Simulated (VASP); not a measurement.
Set up this calculation in VASP 6.6.1, as the native input.

| Quantity | Value |
| --- | --- |
| Task | single point |
| Functional | LDA |
| Potentials or basis | VASP PAW LDA potentials, release 64 (Cu, Pd) |
| Cutoff | 520 eV |
| k mesh | 5 × 5 × 5 |
| Occupations | fermi-dirac, width 0.08 eV |
| Spin | no spin polarisation |
| Dipole correction | no |
| Further INCAR settings | ALGO = Normal; EDIFF = 1e-07; NBANDS = 30 |

The structure of Cu3Pd lies in POSCAR:

```
Cu3Pd
1.0
    3.6970000000      0.0000000000      0.0000000000
    0.0000000000      3.6970000000      0.0000000000
    0.0000000000      0.0000000000      3.6590000000
Cu Pd
3 1
Direct
    0.0100329997      0.4881723019      0.4980183110
    0.4900278604      0.0068682716      0.5014730801
    0.4951384907      0.5094820124      0.0000978409
    0.0028666486     -0.0027005680      0.0002451489
```

These files were run (other wordings do the same):

INCAR

```
SYSTEM = Cu3Pd
ALGO     = Normal         ! electronic algorithm
EDIFF    = 1E-7           ! SCF threshold, eV
ENCUT    = 520            ! plane-wave cutoff, eV
GGA      = CA             ! functional
ISIF     = 2              ! what is computed and relaxed
ISMEAR   = -1             ! smearing method
LASPH    = .True.         ! aspherical terms in the spheres
LCHARG   = .True.         ! write CHGCAR
LELF     = .True.         ! ELF
LREAL    = .False.        ! projectors in reciprocal space
LVHAR    = .True.       
LWAVE    = .False.        ! write WAVECAR
NBANDS   = 30             ! bands
NELM     = 80             ! most SCF steps
PREC     = Accurate       ! precision mode
SIGMA    = 0.08           ! smearing width, eV
```

KPOINTS

```
k-points
0
Gamma
  5 5 5
  0 0 0
```

Potentials or basis: VASP PAW LDA potentials, release 64 (Cu, Pd).

Run with:

```sh
$ cat potpaw_LDA.64/Cu/POTCAR potpaw_LDA.64/Pd/POTCAR > POTCAR
$ mpirun -np 1 vasp_std > vasp.out
```

Results of the run:

The pressure is -8.7 GPa, the largest force is 0.402 eV/Å and the band gap on the k mesh is zero (an odd number of electrons rules out a gap without spin polarisation).

Caveat: the cell stands under tension.

Wall time 110 s on 1 thread of Intel(R) Xeon(R) Platinum 8488C (Sapphire Rapids), on a shared host, peak memory 0.19 GiB.
